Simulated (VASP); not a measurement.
# Ga (Cmcm) in VASP: equation of state with PBEsol

Aim: the equation of state of Ga with PBEsol.

Program: VASP 6.6.1. These are calculated values, not measurements. Logs are shortened: lines on timing, memory, paths and dates and some standing lists are left out, and cuts for length are marked.

## (1) The cell of the first run

Symmetry: Cmcm, No. 63, orthorhombic system. Conventional cell: a = 2.900 Å, b = 8.130 Å, c = 3.170 Å, α = 90.00°, β = 90.00°, γ = 90.00°. Ga (site symmetry m2m) has 10 Ga at 2.68 to 3.17 Å within 3.5 Å.

## (2) Equation of state, PBEsol

The input, POSCAR.step1:

```
Ga
1.0
    1.4051255571     -3.9391968204      0.0000000000
    1.4051255571      3.9391968204      0.0000000000
    0.0000000000      0.0000000000      3.0718951834
Ga
2
Direct
    0.1330000000      0.8670000000      0.7500000000
    0.8670000000      0.1330000000      0.2500000000
```

The input, POSCAR.step2:

```
Ga
1.0
    1.4203998576     -3.9820175319      0.0000000000
    1.4203998576      3.9820175319      0.0000000000
    0.0000000000      0.0000000000      3.1052879646
Ga
2
Direct
    0.1330000000      0.8670000000      0.7500000000
    0.8670000000      0.1330000000      0.2500000000
```

The input, POSCAR.step3:

```
Ga
1.0
    1.4353525339     -4.0239365864      0.0000000000
    1.4353525339      4.0239365864      0.0000000000
    0.0000000000      0.0000000000      3.1379776086
Ga
2
Direct
    0.1330000000      0.8670000000      0.7500000000
    0.8670000000      0.1330000000      0.2500000000
```

The input, POSCAR.step4:

```
Ga
1.0
    1.4500000000     -4.0650000000      0.0000000000
    1.4500000000      4.0650000000      0.0000000000
    0.0000000000      0.0000000000      3.1700000000
Ga
2
Direct
    0.1330000000      0.8670000000      0.7500000000
    0.8670000000      0.1330000000      0.2500000000
```

The input, POSCAR.step5:

```
Ga
1.0
    1.4643573694     -4.1052501424      0.0000000000
    1.4643573694      4.1052501424      0.0000000000
    0.0000000000      0.0000000000      3.2013881799
Ga
2
Direct
    0.1330000000      0.8670000000      0.7500000000
    0.8670000000      0.1330000000      0.2500000000
```

The input, POSCAR.step6:

```
Ga
1.0
    1.4784385925     -4.1447261231      0.0000000000
    1.4784385925      4.1447261231      0.0000000000
    0.0000000000      0.0000000000      3.2321726471
Ga
2
Direct
    0.1330000000      0.8670000000      0.7500000000
    0.8670000000      0.1330000000      0.2500000000
```

The input, POSCAR.step7:

```
Ga
1.0
    1.4922565765     -4.1834641266      0.0000000000
    1.4922565765      4.1834641266      0.0000000000
    0.0000000000      0.0000000000      3.2623816190
Ga
2
Direct
    0.1330000000      0.8670000000      0.7500000000
    0.8670000000      0.1330000000      0.2500000000
```

The input, INCAR:

```
GGA = PS
ISMEAR = 1
SIGMA = 0.1
LWAVE = F
LCHARG = F
ISIF = 2
NSW = 0
ENCUT = 650
PREC = Accurate
LASPH = T
LREAL = F
ALGO = Normal
EDIFF = 1E-7
NELM = 120
GGA_COMPAT = F
KPAR = 2
```

The input, KPOINTS:

```
k-points
0
Gamma
  12 12 10
```

Potentials or basis: VASP PAW PBE potentials, release 64 (Ga_d_GW).

Started as:

```bash
$ cat potpaw_PBE.64/Ga_d_GW/POTCAR > POTCAR
$ cp POSCAR.step1 POSCAR
$ mpirun -np 2 vasp_std > vasp.out
$ cp POSCAR.step2 POSCAR
$ mpirun -np 2 vasp_std > vasp.out
$ cp POSCAR.step3 POSCAR
$ mpirun -np 2 vasp_std > vasp.out
$ cp POSCAR.step4 POSCAR
$ mpirun -np 2 vasp_std > vasp.out
$ cp POSCAR.step5 POSCAR
$ mpirun -np 2 vasp_std > vasp.out
$ cp POSCAR.step6 POSCAR
$ mpirun -np 2 vasp_std > vasp.out
$ cp POSCAR.step7 POSCAR
$ mpirun -np 2 vasp_std > vasp.out
```

OUTCAR:

```text
GGA = PS
   ISMEAR = 1
   ISIF = 2
   NSW = 0
   ENCUT = 650
   PREC = Accurate
   LASPH = T
   LREAL = F
   EDIFF = 1E-7
   NELM = 120

 Found    258 irreducible k-points:

 Following reciprocal coordinates:
            Coordinates               Weight
  0.000000  0.000000  0.000000      1.000000
  0.083333  0.000000  0.000000      4.000000
  0.166667  0.000000  0.000000      4.000000
  0.250000  0.000000  0.000000      4.000000
  0.333333  0.000000  0.000000      4.000000
  0.416667  0.000000  0.000000      4.000000
   k-points           NKPTS =    258   k-points in BZ     NKDIM =    258   number of bands    NBANDS=     17
   number of dos      NEDOS =    301   number of ions     NIONS =      2
   total plane-waves  NPLWV =  44800
   dimension x,y,z NGX =    40 NGY =   40 NGZ =   28
   dimension x,y,z NGXF=    80 NGYF=   80 NGZF=   56
   ions per type =               2
   NGX,Y,Z   is equivalent  to a cutoff of  14.97, 14.97, 14.27 a.u.
   NGXF,Y,Z  is equivalent  to a cutoff of  29.94, 29.94, 28.54 a.u.
 SYSTEM =  unknown system
   PREC   = accura    normal or accurate (medium, high low for compatibility)
   ISTART =      0    job   : 0-new  1-cont  2-samecut
   ICHARG =      2    charge: 1-file 2-atom 10-const
   ISPIN  =      1    spin polarized calculation?
   LNONCOLLINEAR =      F non collinear calculations
   LSORBIT =      F    spin-orbit coupling
   LASPH  =      T    aspherical Exc in radial PAW
   ENCUT  =  650.0 eV  47.77 Ry    6.91 a.u.   9.23  9.23  6.78*2*pi/ulx,y,z
   NELM   =    120;   NELMIN=  2; NELMDL=  0     # of ELM steps
   EDIFF  = 0.1E-06   stopping-criterion for ELM
   LREAL  =      F    real-space projection
   EDIFFG = 0.1E-05   stopping-criterion for IOM
   NSW    =      0    number of steps for IOM
   IBRION =     -1    ionic relax: 0-MD 1-quasi-New 2-CG
   NFREE  =      0    steps in history (QN), initial steepest desc. (CG)
   ISIF   =      2    stress and relaxation
   ISYM   =      2    0-nonsym 1-usesym 2-fastsym
   POTIM  = 0.5000    time-step for ionic-motion
   TEBEG  =    0.0;   TEEND  =   0.0 temperature during run

   SCALEE = 1.0000    scale energy and forces
   PSTRESS=    0.0 pullay stress
   NELECT =      26.0000    total number of electrons
   NUPDOWN=      -1.0000    fix difference up-down
   EMIN   =  10.00;   EMAX   =-10.00  energy-range for DOS
   EFERMI =   0.00;   METHOD = LEGACY
   ISMEAR =     1;   SIGMA  =   0.10  broadening in eV -4-tet -1-fermi 0-gaus
   EFERMI_NEDOS =   21; number of points for ismear=-14 and -15
   IALGO  =     38    algorithm
   IMIX   =      4    mixing-type and parameters
     AMIX     =   0.40;   BMIX     =  1.00
     AMIX_MAG =   1.60;   BMIX_MAG =  1.00
  volume/ion in A,a.u.               =      20.37       137.44
  Fermi-wavevector in a.u.,A,eV,Ry     =   1.409563  2.663688 27.032981  1.986868
  Thomas-Fermi vector in A             =   2.531606
   LORBIT       =      0    0 simple, 1 ext, 2 COOP (PROOUT), +10 PAW based schemes
   GGA     = PS    functional components
   LHFCALC =     F    Hartree Fock is set to
   AEXX    =    0.0000 exact exchange contribution
   IVDW    =     0    specifies the selected vdW correction
   LEPSILON=     F    determine dielectric tensor
   LRPA    =     F    only Hartree local field effects (RPA)

   CSHIFT  =0.1000    complex shift for real part using Kramers Kronig

   OMEGAMAX=  -1.0    maximum frequency
 non-spin polarized calculation
 Methfessel and Paxton  Order N= 1 SIGMA  =   0.10
  energy-cutoff  :      650.00
  volume of cell :       40.73
 maximum number of plane-waves:      1553
 NGX is ok and might be reduce to    40

 number of electron      25.9999993 magnetization

 Free energy of the ion-electron system (eV)
  ---------------------------------------------------
  ext. energy  EPLUGINS =         0.00000000
  ---------------------------------------------------
  free energy    TOTEN  =        -6.55855266 eV

  energy without entropy =       -6.55925489  energy(sigma->0) =       -6.55878674

 E-fermi :   4.5303     XC(G=0): -10.9343

 val. band max:        4.5269661687   @ k =   0.5000   0.0833   0.4000
 cond. band min:       4.5303028222   @ k =   0.1667   0.1667   0.2000
 fundamental gap:      0.0033366536
 Fermi energy:         4.5302775536

 k-point     1 :       0.0000    0.0000    0.0000
  band No.  band energies     occupation
      1     -10.4787      2.00000
      2     -10.4654      2.00000
      3     -10.4078      2.00000
      4     -10.3882      2.00000
      5     -10.2396      2.00000
      6     -10.2300      2.00000
[... 9 lines left out ...]
     16      11.8542      0.00000
     17      12.7383      0.00000

 k-point     2 :       0.0833    0.0000    0.0000
  band No.  band energies     occupation
      1     -10.4729      2.00000
      2     -10.4618      2.00000
      3     -10.4033      2.00000
      4     -10.3687      2.00000
      5     -10.2459      2.00000
      6     -10.2369      2.00000
[... 9 lines left out ...]
     16      10.9611      0.00000
     17      11.3744      0.00000

 k-point     3 :       0.1667    0.0000    0.0000
  band No.  band energies     occupation
      1     -10.4573      2.00000
      2     -10.4519      2.00000
      3     -10.3849      2.00000
      4     -10.3268      2.00000
      5     -10.2602      2.00000
      6     -10.2560      2.00000
[... 9 lines left out ...]
     16       9.4805      0.00000
     17      11.3265      0.00000

 k-point     4 :       0.2500    0.0000    0.0000
  band No.  band energies     occupation
      1     -10.4389      2.00000
      2     -10.4367      2.00000
      3     -10.3610      2.00000
      4     -10.3184      2.00000
      5     -10.2835      2.00000
      6     -10.2377      2.00000
[... 9 lines left out ...]
     16       8.4789      0.00000
     17      11.9359      0.00000

 k-point     5 :       0.3333    0.0000    0.0000
  band No.  band energies     occupation
      1     -10.4266      2.00000
      2     -10.4186      2.00000
      3     -10.3499      2.00000
      4     -10.3359      2.00000
      5     -10.3124      2.00000
      6     -10.2280      2.00000
[... 9 lines left out ...]
     16       9.3292      0.00000
     17      12.7945      0.00000

 k-point     6 :       0.4167    0.0000    0.0000
  band No.  band energies     occupation
      1     -10.4178      2.00000
      2     -10.4132      2.00000
      3     -10.3538      2.00000
      4     -10.3369      2.00000
      5     -10.3351      2.00000
      6     -10.2347      2.00000
[... 9 lines left out ...]
     16      10.2541      0.00000
     17      13.7139      0.00000

 [... further k-points ...]

------------------------ aborting loop because EDIFF is reached ----------------------------------------

  FORCE on cell =-STRESS in cart. coord.  units (eV):
  Direction    XX          YY          ZZ          XY          YZ          ZX
  --------------------------------------------------------------------------------------
  -------------------------------------------------------------------------------------
  Total       -1.8267398     -1.1046440     -1.3463976      0.0000000      0.0000000      0.0000000
  in kB      -71.8526796    -43.4498813    -52.9589794      0.0000000      0.0000000      0.0000000
  external PRESSURE =     -56.0871801 kB  Pullay stress =       0.0000000 kB

 VOLUME and BASIS-vectors are now :
 -----------------------------------------------------------------------------
  energy-cutoff  :      650.00
  volume of cell :       40.73
      direct lattice vectors                 reciprocal lattice vectors
     1.492256576 -4.183464127  0.000000000     0.335063023 -0.119518176  0.000000000
     1.492256576  4.183464127  0.000000000     0.335063023  0.119518176  0.000000000
     0.000000000  0.000000000  3.262381619     0.000000000  0.000000000  0.306524532

 POSITION                                       TOTAL-FORCE (eV/Angst)
 -----------------------------------------------------------------------------------
      1.49226      3.07066      2.44679         0.000000     -0.145083      0.000000
      1.49226     -3.07066      0.81560         0.000000      0.145083     -0.000000
 -----------------------------------------------------------------------------------
    total drift:                               -0.000000     -0.000000     -0.000000

  FREE ENERGIE OF THE ION-ELECTRON SYSTEM (eV)
  ---------------------------------------------------
  free  energy   TOTEN  =        -6.5585526605 eV

  energy  without entropy=       -6.5592548924  energy(sigma->0) =       -6.55878674
```

It took 6.2 min on 2 MPI ranks of AMD EPYC 9R45 (Zen 5), shared host; peak memory 0.34 GiB.

Results:

| Quantity | Value |
| --- | --- |
| Equilibrium volume | 18.06 Å³/atom |
| Bulk modulus at fixed shape and positions | 59 GPa |
| Pressure derivative of the bulk modulus | 4.8 |

Energy against volume, from the lowest point:
```tsv
volume (Å³/atom)	energy (meV/atom)
17.003	12.69
17.564	2.59
18.124	0.00
18.685	3.60
19.245	12.45
19.806	25.67
20.366	42.45
```

Caveat: the cell was scaled at fixed shape and fractional positions, which overstates the stiffness of a crystal with free parameters, most of all of layers and chains; the PAW data sets were made with another functional, which shifts forces and pressure a little.
